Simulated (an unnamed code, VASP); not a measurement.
**One calculation of TlAgS2, two programs**

File INCAR:

```
ALGO = Normal
EDIFF = 1E-7
ENCUT = 520
GGA = PE
ISIF = 2
ISMEAR = -1
LASPH = T
LCHARG = F
LREAL = F
LWAVE = F
NBANDS = 26
NELM = 100
PREC = Accurate
SIGMA = 0.02
```

The input KPOINTS:

```
k-points
0
Gamma
  6 6 4
```

File POSCAR:

```
TlAgS2
1.0
    4.1605710197      0.0000000000      0.0000000000
    0.0000000000      4.1605710197      0.0000000000
    0.0000000000      0.0000000000      5.9321548414
Ag S Tl
1 2 1
Direct
    0.0000000000      0.0000000000      0.0000000000
    0.0000000000      0.5000000000      0.2408631356
    0.5000000000      0.0000000000      0.7591368644
    0.5000000000      0.5000000000      0.5000000000
```

Input for the unnamed code:

```yaml
crystal:
  lattice:
    - [4.1605710197, 0.0, 0.0]
    - [0.0, 4.1605710197, 0.0]
    - [0.0, 0.0, 5.9321548414]
  atoms:
    - { symbol: Ag, position: [0.0, 0.0, 0.0] }
    - { symbol: S, position: [0.0, 0.5, 0.2408631356] }
    - { symbol: Tl, position: [0.5, 0.5, 0.5] }
    - { symbol: S, position: [0.5, 0.0, 0.7591368644] }
kpoints:
  mp_grid: { grid: [6, 6, 4] }
hamiltonian:
  xc: pbe
scf:
  occupations: { method: fermi_dirac, width: 0.02 }
  n_extra_bands: 5
output:
  forces: true
  stress: true
  eigenvalues: true
```

Alike in both runs: task single point; functional PBE; k mesh 6 × 6 × 4; occupations fermi-dirac, width 0.02 eV; no spin polarisation.

|  | VASP | unnamed code |
| --- | --- | --- |
| version | VASP 6.6.1 | unnamed code |
| potentials or method | VASP PAW PBE potentials, release 64 (Ag, S, Tl_d) | plane waves, PAW |
| plane-wave cutoff (eV) | 520 | 420 |
| valence electrons in the cell | 36 | 44 |

|  | VASP | unnamed code | unnamed code less VASP |
| --- | --- | --- | --- |
| pressure (GPa) | 1.5 | 1.6 | +0.09 |
| rms of the force components (eV/Å) | 0.011 | 0.013 | +0.0022 |

VASP's potentials hold 36 valence electrons a cell and the unnamed code's 44, so a difference there can come from the potentials and not from the codes.

Neither program's run includes spin-orbit coupling.

Run times:

- unnamed code: 4.4 s of wall time on 2 threads of an Arm Neoverse V1, started by `dft run input.yaml --threads 2 --pin off --max-ram 2764MiB --backend cpu --events-out ev --progress --plain --runs-dir out`.

Each run was timed once on a host shared with other jobs, which can slow it. A time includes anything else that the run computed. The unnamed code was a development build. These times show the scale of the cost.
